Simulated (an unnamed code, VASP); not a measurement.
Given: the input of a run of the unnamed code on BAs.

input.yaml

```yaml
crystal:
  lattice:
    - [0.0, 2.3885, 2.3885]
    - [2.3885, 0.0, 2.3885]
    - [2.3885, 2.3885, 0.0]
  atoms:
    - { symbol: As, position: [0.75, 0.75, 0.75] }
    - { symbol: B, position: [0.0, 0.0, 0.0] }
hamiltonian:
  xc: { exchange: pbe, correlation: pbe, exx: { coeff: 0.35 } }
  pseudopotentials: { kind: paw }
kpoints:
  mp_grid: { grid: [6, 6, 6] }
scf:
  occupations: { method: fermi_dirac, width: 0.05 }
output:
  forces: true
  stress: true
  eigenvalues: true
```

Potentials or basis: unnamed-code PAW.

Run with:

```console
$ dft run input.yaml --threads 1 --pin off --max-ram 3584MiB --backend cpu --events-out ev --progress --plain --runs-dir out
```

Problem. Set up the same calculation for VASP 6.6.1. Potentials there: VASP PAW PBE potentials, release 64 (As, B).

Solution. As run (the cutoff follows the program's own potentials):

POSCAR

```
BAs
1.0
    0.0000000000      2.3885000000      2.3885000000
    2.3885000000      0.0000000000      2.3885000000
    2.3885000000      2.3885000000      0.0000000000
As B
1 1
Direct
    0.7500000000      0.7500000000      0.7500000000
    0.0000000000      0.0000000000      0.0000000000
```

The input INCAR.step1:

```
ALGO = Normal
EDIFF = 1E-5
ENCUT = 520
GGA = PE
ISIF = 2
ISMEAR = -1
LASPH = T
LCHARG = F
LREAL = F
LWAVE = T
NBANDS = 11
NELM = 100
PREC = Accurate
SIGMA = 0.05
```

INCAR.step2

```
AEXX = 0.35
ALGO = Normal
EDIFF = 1E-6
ENCUT = 520
GGA = PE
ISIF = 2
ISMEAR = -1
ISTART = 1
LASPH = T
LCHARG = F
LHFCALC = T
LREAL = F
LWAVE = F
NBANDS = 11
NELM = 100
PREC = Accurate
PRECFOCK = Normal
SIGMA = 0.05
```

KPOINTS

```
k-points
0
Gamma
  6 6 6
```

Potentials or basis: VASP PAW PBE potentials, release 64 (As, B).

Run with:

```sh
$ cat potpaw_PBE.64/As/POTCAR potpaw_PBE.64/B/POTCAR > POTCAR
$ cp INCAR.step1 INCAR
$ mpirun -np 1 vasp_std > vasp.out
$ cp INCAR.step2 INCAR
$ mpirun -np 1 vasp_std > vasp.out
```

Both were run:

|  | VASP | unnamed code | unnamed code less VASP |
| --- | --- | --- | --- |
| gap on the k mesh at the Fermi level (eV) | 3.22 | 3.17 | -0.054 |
| least direct gap on the mesh (eV) | 5.46 | 5.42 | -0.041 |
| pressure (GPa) | -2.3 | -1.8 | +0.50 |

VASP's potentials were made for PBE, not for PBE-based global hybrid. VASP's potentials hold 8 valence electrons a cell and the unnamed code's 18, so a difference there can come from the potentials and not from the codes.

How long it took:

- unnamed code: 19 s of wall time on 1 thread of an Intel Xeon at 2.3 GHz, started by `dft run input.yaml --threads 1 --pin off --max-ram 3584MiB --backend cpu --events-out ev --progress --plain --runs-dir out`.

Each run was timed once on a host shared with other jobs, which can slow it. A time includes anything else that the run computed. The unnamed code was a development build. These times show the scale of the cost.
